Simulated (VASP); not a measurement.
# MoS2 (P6_3/mmc) in VASP: single point with LDA

Aim: the single point of MoS2 with LDA.

Everything below comes from runs of VASP 6.6.1. Logs are shortened: lines on timing, memory, paths and dates and some standing lists are left out, and cuts for length are marked.

### Step 1. The cell of the first run

It takes space group P6_3/mmc (No. 194, hexagonal). Conventional cell: a = 3.192 Å, b = 3.192 Å, c = 13.378 Å, α = 90.00°, β = 90.00°, γ = 120.00°. Mo (site symmetry -6m2) has 6 S at 2.40 Å and 6 Mo at 3.19 Å within 3.2 Å. S (site symmetry 3m) has 3 Mo at 2.40 Å and 7 S at 3.06 to 3.19 Å within 3.2 Å.

### Step 2. Single point, LDA

File INCAR:

```
SYSTEM = MoS2
PREC = Accurate
ENCUT = 500
EDIFF = 1E-6
ISMEAR = 0
SIGMA = 0.02
LREAL = .FALSE.
LASPH = .TRUE.
NELM = 120
ALGO = Normal
ISIF = 2
LWAVE = .FALSE.
LCHARG = .FALSE.
GGA = CA
NBANDS = 35
GGA_COMPAT = .FALSE.
```

File KPOINTS:

```
Automatic mesh
0
G
  12 12 2
  0 0 0
```

File POSCAR:

```
MoS2
1.0
    3.1922379129      0.0000000029      0.0000000000
   -1.5961189589      2.7645591260      0.0000000000
    0.0000000000      0.0000000000     13.3782940000
Mo S
2 4
Direct
    0.6666666667      0.3333333333      0.2500000000
    0.3333333333      0.6666666667      0.7500000000
    0.6666666667      0.3333333333      0.6354702403
    0.3333333333      0.6666666667      0.3645297597
    0.6666666667      0.3333333333      0.8645297597
    0.3333333333      0.6666666667      0.1354702403
```

Potentials or basis: VASP PAW LDA potentials, release 64 (Mo_sv, S).

The run is started by

```bash
$ cat potpaw_LDA.64/Mo_sv/POTCAR potpaw_LDA.64/S/POTCAR > POTCAR
$ mpirun -np 1 vasp_std > vasp.out
```

OUTCAR:

```text
SYSTEM = MoS2
   PREC = Accurate
   ENCUT = 500
   EDIFF = 1E-6
   ISMEAR = 0
   LREAL = .FALSE.
   LASPH = .TRUE.
   NELM = 120
   ISIF = 2
   GGA = CA

 ion  position               nearest neighbor table
   1  0.667  0.333  0.250-   4 2.40   6 2.40   4 2.40   6 2.40   4 2.40   6 2.40
   2  0.333  0.667  0.750-   3 2.40   5 2.40   3 2.40   5 2.40   3 2.40   5 2.40
   3  0.667  0.333  0.635-   2 2.40   2 2.40   2 2.40
   4  0.333  0.667  0.365-   1 2.40   1 2.40   1 2.40
   5  0.667  0.333  0.865-   2 2.40   2 2.40   2 2.40
   6  0.333  0.667  0.135-   1 2.40   1 2.40   1 2.40

  LATTYP: Found a hexagonal cell.
 ALAT       =     3.1922379129
 C/A-ratio  =     4.1908824984

  Lattice vectors:

 A1 = (   3.1922379129,   0.0000000029,   0.0000000000)
 A2 = (  -1.5961189589,   2.7645591260,   0.0000000000)
 A3 = (   0.0000000000,   0.0000000000,  13.3782940000)

Analysis of symmetry for initial positions (statically):
=====================================================================
 Subroutine PRICEL returns:
 Original cell was already a primitive cell.

 Routine SETGRP: Setting up the symmetry group for a
 hexagonal supercell.

 Subroutine GETGRP returns: Found 24 space group operations
 (whereof 12 operations were pure point group operations)
 out of a pool of 24 trial point group operations.

The static configuration has the point symmetry D_3d.
 The point group associated with its full space group is D_6h.

Analysis of symmetry for dynamics (positions and initial velocities):
=====================================================================
 Subroutine PRICEL returns:
 Original cell was already a primitive cell.

 Routine SETGRP: Setting up the symmetry group for a
 hexagonal supercell.

 Subroutine GETGRP returns: Found 24 space group operations
 (whereof 12 operations were pure point group operations)
 out of a pool of 24 trial point group operations.

The dynamic configuration has the point symmetry D_3d.
 The point group associated with its full space group is D_6h.

 Subroutine INISYM returns: Found 24 space group operations
 (whereof 12 operations are pure point group operations),
 and found     1 'primitive' translations

----------------------------------------------------------------------------------------

                                     Primitive cell

  volume of cell :     118.0652

  direct lattice vectors                    reciprocal lattice vectors
[... 98 lines left out ...]
   NSW    =      0    number of steps for IOM
   IBRION =     -1    ionic relax: 0-MD 1-quasi-New 2-CG
   NFREE  =      0    steps in history (QN), initial steepest desc. (CG)
   ISIF   =      2    stress and relaxation
   ISYM   =      2    0-nonsym 1-usesym 2-fastsym
   POTIM  = 0.5000    time-step for ionic-motion
   TEBEG  =    0.0;   TEEND  =   0.0 temperature during run
   PSTRESS=    0.0 pullay stress
   NELECT =      52.0000    total number of electrons
   NUPDOWN=      -1.0000    fix difference up-down
   EMIN   =  10.00;   EMAX   =-10.00  energy-range for DOS
   EFERMI =   0.00;   METHOD = LEGACY
   ISMEAR =     0;   SIGMA  =   0.02  broadening in eV -4-tet -1-fermi 0-gaus
   EFERMI_NEDOS =   21; number of points for ismear=-14 and -15
   IALGO  =     38    algorithm
   IMIX   =      4    mixing-type and parameters
     AMIX     =   0.40;   BMIX     =  1.00
     AMIX_MAG =   1.60;   BMIX_MAG =  1.00
  volume/ion in A,a.u.               =      19.68       132.79
  Fermi-wavevector in a.u.,A,eV,Ry     =   1.245571  2.353789 21.108736  1.551448
  Thomas-Fermi vector in A             =   2.379788
   LORBIT       =      0    0 simple, 1 ext, 2 COOP (PROOUT), +10 PAW based schemes
   GGA     = CA    functional components
   LHFCALC =     F    Hartree Fock is set to
   AEXX    =    0.0000 exact exchange contribution
   IVDW    =     0    specifies the selected vdW correction
   LEPSILON=     F    determine dielectric tensor
   LRPA    =     F    only Hartree local field effects (RPA)
 non-spin polarized calculation
 Gauss-broadening in eV      SIGMA  =   0.02
  energy-cutoff  :      500.00
  volume of cell :      118.07
 maximum number of plane-waves:      3020
 NGX is ok and might be reduce to    24

 number of electron      51.9999998 magnetization

 Free energy of the ion-electron system (eV)
  ---------------------------------------------------
  ext. energy  EPLUGINS =         0.00000000
  ---------------------------------------------------
  free energy    TOTEN  =       -48.77302920 eV

  energy without entropy =      -48.77302920  energy(sigma->0) =      -48.77302920

 E-fermi :   6.1095     XC(G=0): -10.4536

 val. band max:        6.0202710363   @ k =   0.0000   0.0000   0.0000
 cond. band min:       7.0174453902   @ k =   0.3333   0.3333   0.0000
 fundamental gap:      0.9971743539
 Fermi energy:         6.1094794144

 k-point     1 :       0.0000    0.0000    0.0000
  band No.  band energies     occupation
      1     -55.0204      2.00000
      2     -55.0204      2.00000
      3     -29.3641      2.00000
      4     -29.3641      2.00000
      5     -29.1609      2.00000
      6     -29.1609      2.00000
[... 901 lines left out ...]
     34       9.6497      0.00000
     35      12.8521      0.00000

 [... further k-points ...]

------------------------ aborting loop because EDIFF is reached ----------------------------------------

  FORCE on cell =-STRESS in cart. coord.  units (eV):
  Direction    XX          YY          ZZ          XY          YZ          ZX
  --------------------------------------------------------------------------------------
  -------------------------------------------------------------------------------------
  Total       -4.2549581     -4.2549581     -1.0529410     -0.0000000      0.0000000      0.0000000
  in kB      -57.7409599    -57.7409599    -14.2887008     -0.0000000      0.0000000      0.0000000
  external PRESSURE =     -43.2568735 kB  Pullay stress =       0.0000000 kB

 VOLUME and BASIS-vectors are now :
 -----------------------------------------------------------------------------
  energy-cutoff  :      500.00
  volume of cell :      118.07
      direct lattice vectors                 reciprocal lattice vectors
     3.192237913  0.000000003  0.000000000     0.313259859  0.180860664  0.000000000
    -1.596118959  2.764559126  0.000000000    -0.000000000  0.361721328  0.000000000
     0.000000000  0.000000000 13.378294000     0.000000000  0.000000000  0.074747946

 POSITION                                       TOTAL-FORCE (eV/Angst)
 -----------------------------------------------------------------------------------
      1.59612      0.92152      3.34457         0.000000     -0.000000      0.000000
     -0.00000      1.84304     10.03372        -0.000000     -0.000000      0.000000
      1.59612      0.92152      8.50151        -0.000000      0.000000     -0.015759
     -0.00000      1.84304      4.87679         0.000000     -0.000000      0.015759
      1.59612      0.92152     11.56593        -0.000000      0.000000      0.015759
     -0.00000      1.84304      1.81236         0.000000      0.000000     -0.015759
 -----------------------------------------------------------------------------------
    total drift:                                0.000000     -0.000000      0.000000

  FREE ENERGIE OF THE ION-ELECTRON SYSTEM (eV)
  ---------------------------------------------------
  free  energy   TOTEN  =       -48.7730291984 eV

  energy  without entropy=      -48.7730291984  energy(sigma->0) =      -48.77302920
```

stdout:

```text
POSCAR found type information on POSCAR MoS
 POSCAR found :  2 types and       6 ions
 scaLAPACK will be used
 LDA part: xc-table for (Slater(with rela. corr.)+CA(PZ))
 , standard interpolation
 POSCAR, INCAR and KPOINTS ok, starting setup
 FFT: planning ... GRIDC
 FFT: planning ... GRID_SOFT
 FFT: planning ... GRID
 WAVECAR not read
 entering main loop
```

Wall time 2.7 min (1 thread of Intel Xeon 8481C, shared host); peak memory 0.26 GiB.

Results:

| Property | Result |
| --- | --- |
| Free energy | -48.7730 eV |
| Pressure | -4.3 GPa |
| Largest force | 0.016 eV/Å |
| Band gap on the k mesh | 1.00 eV (least direct gap 1.58 eV) |

Forces in eV/Å, atoms in the order of the input:
```
Mo   0.000  0.000  0.000
Mo   0.000  0.000  0.000
S    0.000  0.000 -0.016
S    0.000  0.000  0.016
S    0.000  0.000  0.016
S    0.000  0.000 -0.016
```

Levels at points of the mesh, in eV from the valence-band top:
| k point | band 22 | band 23 | band 24 | band 25 | band 26 | band 27 | band 28 | band 29 | band 30 | band 31 |
| --- | --- | --- | --- | --- | --- | --- | --- | --- | --- | --- |
| (0.00, 0.00, 0.00) | -2.17 | -2.17 | -1.51 | -0.78 | 0.00 | 2.21 | 2.21 | 2.22 | 2.22 | 2.53 |
| (0.50, 0.00, 0.00) | -2.26 | -1.62 | -1.56 | -1.19 | -1.15 | 1.63 | 1.64 | 2.11 | 2.23 | 3.09 |
| (0.00, 0.00, 0.50) | -2.17 | -2.17 | -2.17 | -0.26 | -0.26 | 2.21 | 2.21 | 2.21 | 2.21 | 2.55 |
| (0.50, 0.00, 0.50) | -2.31 | -1.59 | -1.59 | -1.17 | -1.17 | 1.64 | 1.64 | 2.18 | 2.18 | 3.32 |

Caveat: the cell stands under tension. A k mesh can miss the band edges.
